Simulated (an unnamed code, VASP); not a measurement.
**One calculation of ScRu3, two programs**

```
Sc Ru
1.0
     3.89670    0.00000    0.00000
     0.00000    3.89670    0.00000
     0.00000    0.00000    3.89670
Sc Ru
1 3
Direct
  0.00000 0.00000 0.00000
  0.00000 0.50000 0.50000
  0.50000 0.00000 0.50000
  0.50000 0.50000 0.00000
```

Alike in both runs: functional PBE; dispersion D4; k mesh 6 × 6 × 6; no spin polarisation.

The unnamed code relaxed the structure, and its values are those at the end. VASP's run is a single point on that final structure, the one shown.

|  | VASP | unnamed code |
| --- | --- | --- |
| version | VASP 6.6.1 | unnamed code |
| potentials or method | VASP PAW PBE potentials, release 64 (Sc_sv, Ru_pv), cutoff 520 eV | plane waves, PAW |
| occupations | fermi-dirac, width 0.1 eV | fermi-dirac |
| valence electrons in the cell | 53 | 59 |

VASP gave:

| Item | Value |
| --- | --- |
| pressure (GPa) | 0.3 |

**Question.** Which values does the unnamed code return?

**Answer.** Pressure (GPa): 0.0.

VASP's potentials hold 53 valence electrons a cell and the unnamed code's 59, so a difference there can come from the potentials and not from the codes. The unnamed code's warnings: stress scf threshold loose.
